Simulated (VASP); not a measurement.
# Cu (P6_3/mmc) in VASP: notebook, part 2 of 2

VASP 6.6.1. Earlier steps stand in the parts before.

### Step 6. Relaxation of cell and atoms, PBEsol

File INCAR:

```
SYSTEM = Cu
ALGO = Fast
EDIFF = 1E-7
EDIFFG = -0.01
ENCUT = 600
GGA = PS
IBRION = 2
ISIF = 3
ISMEAR = 0
LASPH = .TRUE.
LCHARG = .FALSE.
LREAL = .FALSE.
LWAVE = .FALSE.
NELM = 60
NSW = 80
PREC = Accurate
SIGMA = 0.1
```

File KPOINTS:

```
k-points
0
G
  18 18 10
  0 0 0
```

File POSCAR:

```
Cu
1.0
    2.5232603330      0.0000000000      0.0000000000
   -1.2616301665      2.1852075487      0.0000000000
    0.0000000000      0.0000000000      4.1116910677
Cu
2
Direct
    0.3333333333      0.6666666667      0.2500000000
    0.6666666667      0.3333333333      0.7500000000
```

Potentials or basis: VASP PAW PBE potentials, release 64 (Cu).

Run with:

```console
$ cat potpaw_PBE.64/Cu/POTCAR > POTCAR
$ mpirun -np 1 vasp_std > vasp.out
```

OUTCAR:

```text
SYSTEM = Cu
   EDIFF = 1E-7
   EDIFFG = -0.01
   ENCUT = 600
   GGA = PS
   IBRION = 2
   ISIF = 3
   ISMEAR = 0
   LASPH = .TRUE.
   LREAL = .FALSE.
   NELM = 60
   NSW = 80
   PREC = Accurate

 ion  position               nearest neighbor table
   1  0.333  0.667  0.250-   2 2.52   2 2.52   2 2.52   2 2.52   2 2.52   2 2.52
   2  0.667  0.333  0.750-   1 2.52   1 2.52   1 2.52   1 2.52   1 2.52   1 2.52

  LATTYP: Found a hexagonal cell.
 ALAT       =     2.5232603330
 C/A-ratio  =     1.6295152006

  Lattice vectors:

 A1 = (   2.5232603330,   0.0000000000,   0.0000000000)
 A2 = (  -1.2616301665,   2.1852075487,   0.0000000000)
 A3 = (   0.0000000000,   0.0000000000,   4.1116910677)

Analysis of symmetry for initial positions (statically):
=====================================================================
 Subroutine PRICEL returns:
 Original cell was already a primitive cell.
[... 374 lines left out ...]
  band No.  band energies     occupation
      1      -1.8099      2.00000
      2       2.5571      2.00000
      3       4.7170      2.00000
      4       4.7850      2.00000
      5       4.7850      2.00000
      6       5.0061      2.00000
      7       5.0061      2.00000
      8       5.3073      2.00000
      9       5.3073      2.00000
     10       6.0987      2.00000
     11       6.0987      2.00000
     12       6.7153      2.00000
     13      11.7878      0.00000
     14      29.5033      0.00000
[... 401 lines left out ...]
      2       3.2770      2.00000
      3       3.4088      2.00000
      4       4.3864      2.00000
      5       4.6438      2.00000
      6       4.8110      2.00000
      7       5.0377      2.00000
      8       6.0713      2.00000
      9       6.1968      2.00000
     10       6.2024      2.00000
     11       7.5951      1.99538
     12      10.7451      0.00000
     13      15.4174      0.00000
     14      15.8926      0.00000
     15      18.6242      0.00000

 [... further k-points ...]
[... 5 lines left out ...]
  --------------------------------------------------------------------------------------
  -------------------------------------------------------------------------------------
  Total       -0.0094666     -0.0094666     -0.0156125     -0.0000000      0.0000000      0.0000000
  in kB       -0.6662182     -0.6662182     -1.0987342     -0.0000000      0.0000000      0.0000000
  external PRESSURE =      -0.8103902 kB  Pullay stress =       0.0000000 kB
[... 17 lines left out ...]
  FREE ENERGIE OF THE ION-ELECTRON SYSTEM (eV)
  ---------------------------------------------------
  free  energy   TOTEN  =        -8.5971920158 eV

  energy  without entropy=       -8.5925680904  energy(sigma->0) =       -8.59488005

 reached required accuracy - stopping structural energy minimisation
```

OSZICAR:

```text
N       E                     dE             d eps       ncg     rms          rms(c)
DAV:   1     0.124596727239E+03    0.12460E+03   -0.11836E+04  7020   0.297E+03
DAV:   2    -0.618340587277E+01   -0.13078E+03   -0.12641E+03  6660   0.333E+02
[... 113 lines left out ...]
  12 F= -.85971906E+01 E0= -.85948746E+01  d E =-.261318E-05
       N       E                     dE             d eps       ncg     rms          rms(c)
DAV:   1    -0.859719915376E+01   -0.85390E-05   -0.18435E-04  9673   0.191E-01    0.195E-02
RMM:   2    -0.859719438852E+01    0.47652E-05   -0.16258E-05  6680   0.830E-02    0.103E-02
RMM:   3    -0.859719278301E+01    0.16055E-05   -0.41677E-06  6667   0.455E-02    0.661E-03
RMM:   4    -0.859719198366E+01    0.79935E-06   -0.15692E-06  6693   0.155E-02    0.670E-04
RMM:   5    -0.859719201575E+01   -0.32092E-07   -0.45788E-07  5699   0.105E-02
  13 F= -.85971920E+01 E0= -.85948801E+01  d E =-.401666E-05
```

Wall time 3.9 min (1 thread of Intel Xeon 6975P-C (Granite Rapids), shared host); peak memory 0.21 GiB.

Results:

| Quantity | Value |
| --- | --- |
| Free energy | -8.5972 eV |
| Relaxed volume | 11.38 Å³/atom |
| Relaxed cell | a = 2.525 Å, b = 2.525 Å, c = 4.123 Å, α = 90.00°, β = 90.00°, γ = 120.00° |
| Space group after relaxing (to 0.1 Å) | P6_3/mmc (No. 194) |
| Energy gained by relaxing | 0.1 meV/atom |
| Ionic steps | 13 |
| Pressure after relaxing | -0.1 GPa |
| Band gap on the k mesh | zero (bands 11 and 12 overlap by 6.11 eV) |

The path:
```csv
step,energy change (eV),largest force (eV/Å),pressure (GPa),volume (Å³)
1,0.0000,0.0000,0.64,22.67
2,-0.0002,0.0000,-0.53,22.82
3,-0.0002,0.0000,0.11,22.77
4,-0.0002,0.0000,-0.11,22.78
5,-0.0002,0.0000,-0.12,22.78
6,-0.0002,0.0000,-0.09,22.77
7,-0.0002,0.0000,0.12,22.75
8,-0.0002,0.0000,0.11,22.76
9,-0.0002,0.0000,0.08,22.76
10,-0.0002,0.0000,0.17,22.77
11,-0.0002,0.0000,-0.09,22.77
12,-0.0002,0.0000,-0.20,22.77
13,-0.0002,0.0000,-0.08,22.77
```

Final structure:
```
Cu
1.0
     2.52492    0.00000    0.00000
    -1.26246    2.18664    0.00000
     0.00000    0.00000    4.12350
Cu
2
Direct
  0.33333 0.66667 0.25000
  0.66667 0.33333 0.75000
```

Caveat: the PAW data sets were made with another functional, which shifts forces and pressure a little.

### Step 7. The runs side by side

```tsv
task	cell	k mesh	cutoff (eV)	gap on the mesh (eV)	pressure (GPa)	relaxed volume (Å³/atom)
single point	a = 2.523, b = 2.523, c = 4.112 Å, angles 90.0, 90.0, 120.0°, 2 atoms, atomic positions A	12 × 12 × 4	520	none	0.4	-
relaxation of cell and atoms	relaxed from a = 2.690, b = 2.690, c = 4.402 Å, angles 90.0, 90.0, 120.0°, 2 atoms, atomic positions A	12 × 12 × 4	600	none	0.0	11.36
single point	a = 2.521, b = 2.521, c = 4.117 Å, angles 90.0, 90.0, 120.0°, 2 atoms, atomic positions A	18 × 18 × 10	520	none	0.7	-
single point	a = 4.135, b = 4.356, c = 4.356 Å, angles 120.0, 90.0, 90.0°, 6 atoms, atomic positions B	8 × 12 × 12	520	none	0.6	-
relaxation of cell and atoms	relaxed from a = 2.523, b = 2.523, c = 4.112 Å, angles 90.0, 90.0, 120.0°, 2 atoms, atomic positions A	18 × 18 × 10	600	none	-0.1	11.38
```

Alike in all rows: level PBEsol; potentials or basis VASP PAW PBE potentials, release 64 (Cu); no spin polarisation; smearing gaussian 0.1 eV.

Caveats: some runs use coarse meshes; the PAW data sets were made with another functional, which shifts forces and pressure a little; the volume moved by over 15 % at a fixed basis, so the end points are rough (at least some runs).

Total energies depend on the potentials used, so only differences within one code and one set of settings carry meaning.
